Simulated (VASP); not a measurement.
# MgS (an interface model) in VASP: further runs

The runs below take MgS (an interface model) through single point, with PBEsol.

Program: VASP 6.6.1. These are calculated values, not measurements. Logs are shortened: lines on timing, memory, paths and dates and some standing lists are left out, and cuts for length are marked.

## Step 1: The cell of the first run

The cell holds layers of an interface, 24 atoms: a = 3.996 Å, b = 3.996 Å, c = 39.155 Å, α = 90.00°, β = 90.00°, γ = 120.00°.

## Step 2: Single point, PBEsol

INCAR

```
SYSTEM = MgS
ALGO     = Normal         ! electronic algorithm
EDIFF    = 1E-6           ! SCF threshold, eV
ENCUT    = 520            ! plane-wave cutoff, eV
GGA      = PS             ! functional
GGA_COMPAT= .False.      
ISIF     = 2              ! what is computed and relaxed
ISMEAR   = 0              ! smearing method
LASPH    = .True.         ! aspherical terms in the spheres
LCHARG   = .False.        ! write CHGCAR
LREAL    = .False.        ! projectors in reciprocal space
LWAVE    = .False.        ! write WAVECAR
NBANDS   = 66             ! bands
NELM     = 120            ! most SCF steps
PREC     = Accurate       ! precision mode
SIGMA    = 0.03           ! smearing width, eV
```

KPOINTS

```
k-points
0
Gamma
  6 6 1
  0 0 0
```

POSCAR

```
MgS
1.0
    3.9962471768      0.0000000000      0.0000000000
   -1.9981235884      3.4608515749      0.0000000000
    0.0000000000      0.0000000000     39.1550654243
Mg S
12 12
Direct
    0.0000000000      0.0000000000      0.0000000000
    0.3333333333      0.6666666667      0.0833333461
    0.6666666667      0.3333333333      0.1666666667
    0.0000000000      0.0000000000      0.2500000128
    0.3333333333      0.6666666667      0.3333333333
    0.6666666667      0.3333333333      0.4166666794
    0.0000000000      0.0000000000      0.5000000000
    0.6666666667      0.3333333333      0.5833333461
    0.3333333333      0.6666666667      0.6666666667
    0.0000000000      0.0000000000      0.7500000128
    0.6666666667      0.3333333333      0.8333333333
    0.3333333333      0.6666666667      0.9166666794
    0.0000000000      0.0000000000      0.0625000032
    0.3333333333      0.6666666667      0.1458333366
    0.6666666667      0.3333333333      0.2291666699
    0.0000000000      0.0000000000      0.3125000032
    0.3333333333      0.6666666667      0.3958333365
    0.6666666667      0.3333333333      0.4791666826
    0.0000000000      0.0000000000      0.5625000032
    0.6666666667      0.3333333333      0.6458333366
    0.3333333333      0.6666666667      0.7291666699
    0.0000000000      0.0000000000      0.8125000032
    0.6666666667      0.3333333333      0.8958333365
    0.3333333333      0.6666666667      0.9791666826
```

Potentials or basis: VASP PAW PBE potentials, release 64 (Mg, S).

Command:

```
cat potpaw_PBE.64/Mg/POTCAR potpaw_PBE.64/S/POTCAR > POTCAR
mpirun -np 1 vasp_std > vasp.out
```

OUTCAR:

```text
SYSTEM = MgS
   EDIFF = 1E-6
   ENCUT = 520
   GGA = PS
   ISIF = 2
   ISMEAR = 0
   LASPH = .True.
   LREAL = .False.
   NELM = 120
   PREC = Accurate

 ion  position               nearest neighbor table
   1  0.000  0.000  0.000-  24 2.45  24 2.45  24 2.45  13 2.45
   2  0.333  0.667  0.083-  14 2.45  13 2.45  13 2.45  13 2.45
   3  0.667  0.333  0.167-  14 2.45  14 2.45  14 2.45  15 2.45
   4  0.000  0.000  0.250-  16 2.45  15 2.45  15 2.45  15 2.45
   5  0.333  0.667  0.333-  16 2.45  16 2.45  16 2.45  17 2.45
   6  0.667  0.333  0.417-  18 2.45  17 2.45  17 2.45  17 2.45
[... 16 lines left out ...]
  23  0.667  0.333  0.896-  11 2.45  12 2.45  12 2.45  12 2.45
  24  0.333  0.667  0.979-   1 2.45   1 2.45   1 2.45  12 2.45

  LATTYP: Found a hexagonal cell.
 ALAT       =     3.9962471768
 C/A-ratio  =     9.7979588579

  Lattice vectors:

 A1 = (   3.9962471768,   0.0000000000,   0.0000000000)
 A2 = (  -1.9981235884,   3.4608515749,   0.0000000000)
 A3 = (   0.0000000000,   0.0000000000,  39.1550654243)

Analysis of symmetry for initial positions (statically):
=====================================================================
 Subroutine PRICEL returns:
 Original cell was already a primitive cell.

 Routine SETGRP: Setting up the symmetry group for a
 hexagonal supercell.

 Subroutine GETGRP returns: Found 12 space group operations
 (whereof  6 operations were pure point group operations)
 out of a pool of 24 trial point group operations.

The static configuration has the point symmetry C_3v.
 The point group associated with its full space group is C_6v.

Analysis of symmetry for dynamics (positions and initial velocities):
=====================================================================
 Subroutine PRICEL returns:
 Original cell was already a primitive cell.

 Routine SETGRP: Setting up the symmetry group for a
 hexagonal supercell.

 Subroutine GETGRP returns: Found 12 space group operations
 (whereof  6 operations were pure point group operations)
 out of a pool of 24 trial point group operations.

The dynamic configuration has the point symmetry C_3v.
 The point group associated with its full space group is C_6v.

 Subroutine INISYM returns: Found 12 space group operations
 (whereof  6 operations are pure point group operations),
 and found     1 'primitive' translations

----------------------------------------------------------------------------------------

                                     Primitive cell

  volume of cell :     541.5309

  direct lattice vectors                    reciprocal lattice vectors
     3.996247177  0.000000000  0.000000000     0.250234772  0.144473113  0.000000000
    -1.998123588  3.460851575  0.000000000     0.000000000  0.288946226  0.000000000
     0.000000000  0.000000000 39.155065424     0.000000000  0.000000000  0.025539480

  length of vectors
     3.996247177  3.996247177 39.155065424     0.288946226  0.288946226  0.025539480

  position of ions in fractional coordinates (direct lattice)
     0.000000000  0.000000000  0.000000000
     0.333333333  0.666666667  0.083333346
     0.666666667  0.333333333  0.166666667
     0.000000000  0.000000000  0.250000013
     0.333333333  0.666666667  0.333333333
     0.666666667  0.333333333  0.416666679
[... 16 lines left out ...]
     0.666666667  0.333333333  0.895833336
     0.333333333  0.666666667  0.979166683

  ion indices of the primitive-cell ions
   primitive index   ion index
                 1           1
                 2           2
                 3           3
                 4           4
                 5           5
                 6           6
[... 16 lines left out ...]
                23          23
                24          24

----------------------------------------------------------------------------------------

 KPOINTS: k-points

Automatic generation of k-mesh.
 Grid dimensions read from file:
 generate k-points for:    6    6    1

 Generating k-lattice:

  Cartesian coordinates                     Fractional coordinates (reciprocal lattice)
     0.041705795  0.024078852  0.000000000     0.166666667  0.000000000  0.000000000
     0.000000000  0.048157704  0.000000000     0.000000000  0.166666667  0.000000000
     0.000000000  0.000000000  0.025539480     0.000000000  0.000000000  1.000000000

  Length of vectors
     0.048157704  0.048157704  0.025539480

  Shift w.r.t. Gamma in fractional coordinates (k-lattice)
     0.000000000  0.000000000  0.000000000

 Subroutine IBZKPT returns following result:
 ===========================================

 Found      7 irreducible k-points:

 Following reciprocal coordinates:
            Coordinates               Weight
  0.000000  0.000000  0.000000      1.000000
  0.166667 -0.000000  0.000000      6.000000
  0.333333  0.000000  0.000000      6.000000
  0.500000  0.000000  0.000000      3.000000
  0.166667  0.166667  0.000000      6.000000
  0.333333  0.166667  0.000000     12.000000
  0.333333  0.333333  0.000000      2.000000
   k-points           NKPTS =      7   k-points in BZ     NKDIM =      7   number of bands    NBANDS=     66
   number of dos      NEDOS =    301   number of ions     NIONS =     24
   total plane-waves  NPLWV = 264600
   dimension x,y,z NGX =    30 NGY =   30 NGZ =  294
   dimension x,y,z NGXF=    60 NGYF=   60 NGZF=  588
   ions per type =              12  12
   NGX,Y,Z   is equivalent  to a cutoff of  12.48, 12.48, 12.48 a.u.
   NGXF,Y,Z  is equivalent  to a cutoff of  24.96, 24.96, 24.97 a.u.
 SYSTEM =  MgS
   PREC   = accura    normal or accurate (medium, high low for compatibility)
   ISTART =      0    job   : 0-new  1-cont  2-samecut
   ICHARG =      2    charge: 1-file 2-atom 10-const
   ISPIN  =      1    spin polarized calculation?
   LNONCOLLINEAR =      F non collinear calculations
   LSORBIT =      F    spin-orbit coupling
   LASPH  =      T    aspherical Exc in radial PAW
   ENCUT  =  520.0 eV  38.22 Ry    6.18 a.u.   7.43  7.43 72.80*2*pi/ulx,y,z
   NELM   =    120;   NELMIN=  2; NELMDL= -5     # of ELM steps
   EDIFF  = 0.1E-05   stopping-criterion for ELM
   LREAL  =      F    real-space projection
   EDIFFG = 0.1E-04   stopping-criterion for IOM
   NSW    =      0    number of steps for IOM
   IBRION =     -1    ionic relax: 0-MD 1-quasi-New 2-CG
   NFREE  =      0    steps in history (QN), initial steepest desc. (CG)
   ISIF   =      2    stress and relaxation
   ISYM   =      2    0-nonsym 1-usesym 2-fastsym
   POTIM  = 0.5000    time-step for ionic-motion
   TEBEG  =    0.0;   TEEND  =   0.0 temperature during run
   PSTRESS=    0.0 pullay stress
   NELECT =      96.0000    total number of electrons
   NUPDOWN=      -1.0000    fix difference up-down
   EMIN   =  10.00;   EMAX   =-10.00  energy-range for DOS
   EFERMI =   0.00;   METHOD = LEGACY
   ISMEAR =     0;   SIGMA  =   0.03  broadening in eV -4-tet -1-fermi 0-gaus
   EFERMI_NEDOS =   21; number of points for ismear=-14 and -15
   IALGO  =     38    algorithm
   IMIX   =      4    mixing-type and parameters
     AMIX     =   0.40;   BMIX     =  1.00
     AMIX_MAG =   1.60;   BMIX_MAG =  1.00
  volume/ion in A,a.u.               =      22.56       152.27
  Fermi-wavevector in a.u.,A,eV,Ry     =   0.919653  1.737893 11.507294  0.845762
  Thomas-Fermi vector in A             =   2.044871
   LORBIT       =      0    0 simple, 1 ext, 2 COOP (PROOUT), +10 PAW based schemes
   GGA     = PS    functional components
   LHFCALC =     F    Hartree Fock is set to
   AEXX    =    0.0000 exact exchange contribution
   IVDW    =     0    specifies the selected vdW correction
   LEPSILON=     F    determine dielectric tensor
   LRPA    =     F    only Hartree local field effects (RPA)
 non-spin polarized calculation
 Gauss-broadening in eV      SIGMA  =   0.03
  energy-cutoff  :      520.00
  volume of cell :      541.53
 maximum number of plane-waves:     14683
 NGX is ok and might be reduce to    30
   NGX = 15   NGY = 15   NGZ =145

 number of electron      96.0000015 magnetization

 Free energy of the ion-electron system (eV)
  ---------------------------------------------------
  ext. energy  EPLUGINS =         0.00000000
  ---------------------------------------------------
  free energy    TOTEN  =      -107.04032519 eV

  energy without entropy =     -107.04032519  energy(sigma->0) =     -107.04032519

 E-fermi :   1.2306     XC(G=0):  -8.5965

 val. band max:        1.0437925481   @ k =   0.0000   0.0000   0.0000
 cond. band min:       4.3710598990   @ k =   0.0000   0.0000   0.0000
 fundamental gap:      3.3272673509
 Fermi energy:         1.2305871820

 k-point     1 :       0.0000    0.0000    0.0000
  band No.  band energies     occupation
      1     -10.2557      2.00000
      2     -10.2263      2.00000
      3     -10.2011      2.00000
      4     -10.1043      2.00000
      5     -10.0906      2.00000
      6      -9.9361      2.00000
[... 52 lines left out ...]
     59       6.0834      0.00000
     60       6.1074      0.00000

 k-point     2 :       0.1667   -0.0000    0.0000
  band No.  band energies     occupation
      1     -10.1166      2.00000
      2     -10.0903      2.00000
      3     -10.0650      2.00000
      4      -9.9777      2.00000
      5      -9.9639      2.00000
      6      -9.8244      2.00000
[... 52 lines left out ...]
     59       6.8942      0.00000
     60       6.9590      0.00000

 k-point     3 :       0.3333    0.0000    0.0000
  band No.  band energies     occupation
      1      -9.7863      2.00000
      2      -9.7699      2.00000
      3      -9.7447      2.00000
      4      -9.6876      2.00000
      5      -9.6736      2.00000
      6      -9.5811      2.00000
[... 188 lines left out ...]
      6      -9.4500      2.00000
[... 52 lines left out ...]
     59       6.9944      0.00000
     60       7.2102      0.00000

 k-point     7 :       0.3333    0.3333    0.0000
  band No.  band energies     occupation
      1      -9.4088      2.00000
      2      -9.4088      2.00000
      3      -9.3974      2.00000
      4      -9.3974      2.00000
      5      -9.3841      2.00000
      6      -9.3841      2.00000
[... 52 lines left out ...]
     59       7.2914      0.00000
     60       7.2914      0.00000
 [bands above 60 left out]

------------------------ aborting loop because EDIFF is reached ----------------------------------------

  FORCE on cell =-STRESS in cart. coord.  units (eV):
  Direction    XX          YY          ZZ          XY          YZ          ZX
  --------------------------------------------------------------------------------------
  -------------------------------------------------------------------------------------
  Total       -0.1633887     -0.1633887     -0.4955932      0.0000000      0.0000000      0.0000000
  in kB       -0.4834030     -0.4834030     -1.4662658      0.0000000      0.0000000      0.0000000
  external PRESSURE =      -0.8110239 kB  Pullay stress =       0.0000000 kB

 VOLUME and BASIS-vectors are now :
 -----------------------------------------------------------------------------
  energy-cutoff  :      520.00
  volume of cell :      541.53
      direct lattice vectors                 reciprocal lattice vectors
     3.996247177  0.000000000  0.000000000     0.250234772  0.144473113  0.000000000
    -1.998123588  3.460851575  0.000000000     0.000000000  0.288946226  0.000000000
     0.000000000  0.000000000 39.155065424     0.000000000  0.000000000  0.025539480

 POSITION                                       TOTAL-FORCE (eV/Angst)
 -----------------------------------------------------------------------------------
      0.00000      0.00000      0.00000         0.000000     -0.000000      0.030549
     -0.00000      2.30723      3.26292        -0.000000     -0.000000     -0.060829
      1.99812      1.15362      6.52584        -0.000000     -0.000000     -0.007625
      0.00000      0.00000      9.78877         0.000000     -0.000000     -0.007744
     -0.00000      2.30723     13.05169         0.000000     -0.000000     -0.007728
      1.99812      1.15362     16.31461        -0.000000     -0.000000     -0.007265
[... 16 lines left out ...]
      1.99812      1.15362     35.07641        -0.000000      0.000000      0.007947
     -0.00000      2.30723     38.33934         0.000000     -0.000000      0.006826
 -----------------------------------------------------------------------------------
    total drift:                               -0.000000     -0.000000     -0.000196

  FREE ENERGIE OF THE ION-ELECTRON SYSTEM (eV)
  ---------------------------------------------------
  free  energy   TOTEN  =      -107.0403251852 eV

  energy  without entropy=     -107.0403251852  energy(sigma->0) =     -107.04032519
```

Wall time 5.1 min (1 thread of Oxide Virtual Turin-like, shared host); peak memory 0.59 GiB.

Results:

| Property | Result |
| --- | --- |
| Free energy | -107.0403 eV |
| Pressure | -0.1 GPa |
| Largest force | 0.061 eV/Å |
| Band gap on the k mesh | 3.33 eV |

Forces in eV/Å, atoms in the order of the input:
```
Mg   0.000  0.000  0.031
Mg   0.000  0.000 -0.061
Mg   0.000  0.000 -0.008
Mg   0.000  0.000 -0.008
Mg   0.000  0.000 -0.008
Mg   0.000  0.000 -0.007
Mg   0.000  0.000  0.031
Mg   0.000  0.000 -0.061
Mg   0.000  0.000 -0.008
Mg   0.000  0.000 -0.008
Mg   0.000  0.000 -0.008
Mg   0.000  0.000 -0.007
S    0.000  0.000  0.023
S    0.000  0.000  0.007
S    0.000  0.000  0.008
S    0.000  0.000  0.008
S    0.000  0.000  0.008
S    0.000  0.000  0.007
S    0.000  0.000  0.023
S    0.000  0.000  0.007
S    0.000  0.000  0.008
S    0.000  0.000  0.008
S    0.000  0.000  0.008
S    0.000  0.000  0.007
```

Caveat: the PAW data sets were made with another functional, which shifts forces and pressure a little.

## Step 3: Single point, PBEsol

INCAR

```
PREC = Accurate ; ENCUT = 520
EDIFF = 1E-6 ; ISMEAR = 0
SIGMA = 0.03 ; LREAL = F
LASPH = T ; NELM = 120
ALGO = Normal ; ISIF = 2
LWAVE = F ; LCHARG = F
GGA = PS ; NBANDS = 66
GGA_COMPAT = F
```

KPOINTS

```
Automatic mesh
0
Gamma
  6 6 1
```

POSCAR

```
MgS
1.0
    3.9962471780      0.0000000000      0.0000000000
   -1.9981235890      3.4608515739      0.0000000000
    0.0000000000      0.0000000000     39.1550654243
Mg S
12 12
Direct
    0.0000000000      0.0000000000      0.0000000000
    0.3333330000      0.6666670000      0.0833333461
    0.6666670000      0.3333330000      0.1666666667
    0.0000000000      0.0000000000      0.2500000128
    0.3333330000      0.6666670000      0.3333333333
    0.6666670000      0.3333330000      0.4166666794
    0.0000000000      0.0000000000      0.5000000000
    0.6666670000      0.3333330000      0.5833333461
    0.3333330000      0.6666670000      0.6666666667
    0.0000000000      0.0000000000      0.7500000128
    0.6666670000      0.3333330000      0.8333333333
    0.3333330000      0.6666670000      0.9166666794
    0.0000000000      0.0000000000      0.0625000032
    0.3333330000      0.6666670000      0.1458333238
    0.6666670000      0.3333330000      0.2291666699
    0.0000000000      0.0000000000      0.3124999904
    0.3333330000      0.6666670000      0.3958333365
    0.6666670000      0.3333330000      0.4791666826
    0.0000000000      0.0000000000      0.5625000032
    0.6666670000      0.3333330000      0.6458333493
    0.3333330000      0.6666670000      0.7291666699
    0.0000000000      0.0000000000      0.8125000159
    0.6666670000      0.3333330000      0.8958333365
    0.3333330000      0.6666670000      0.9791666826
```

Potentials or basis: VASP PAW PBE potentials, release 64 (Mg, S).

Command:

```
cat potpaw_PBE.64/Mg/POTCAR potpaw_PBE.64/S/POTCAR > POTCAR
mpirun -np 1 vasp_std > vasp.out
```

Wall time 6.4 min (1 thread of Oxide Virtual Turin-like, shared host); peak memory 0.59 GiB.

It converged, with:

```
Free energy            : -107.0403 eV
Pressure               : -0.1 GPa
Largest force          : 0.061 eV/Å
Band gap on the k mesh : 3.33 eV
```

Forces on the atoms (eV/Å):
```
Mg   0.000  0.000  0.031
Mg   0.000  0.000 -0.061
Mg   0.000  0.000 -0.008
Mg   0.000  0.000 -0.008
Mg   0.000  0.000 -0.008
Mg   0.000  0.000 -0.007
Mg   0.000  0.000  0.031
Mg   0.000  0.000 -0.061
Mg   0.000  0.000 -0.008
Mg   0.000  0.000 -0.008
Mg   0.000  0.000 -0.008
Mg   0.000  0.000 -0.007
S    0.000  0.000  0.023
S    0.000  0.000  0.007
S    0.000  0.000  0.008
S    0.000  0.000  0.008
S    0.000  0.000  0.008
S    0.000  0.000  0.007
S    0.000  0.000  0.023
S    0.000  0.000  0.007
S    0.000  0.000  0.008
S    0.000  0.000  0.008
S    0.000  0.000  0.008
S    0.000  0.000  0.007
```

Stress tensor (GPa, compression positive):
```
-0.05  0.00  0.00
 0.00 -0.05  0.00
 0.00  0.00 -0.15
```

Levels at points of the mesh, in eV from the valence-band top:
```tsv
k point	band 45	band 46	band 47	band 48	band 49	band 50	band 51	band 52
(0.00, 0.00, 0.00)	-0.01	-0.01	0.00	0.00	3.33	3.65	3.70	4.33
(0.50, 0.00, 0.00)	-0.41	-0.40	-0.38	-0.34	3.79	3.86	4.13	4.26
```

Caveat: the PAW data sets were made with another functional, which shifts forces and pressure a little.

(Part 1 of 2 ends here.)
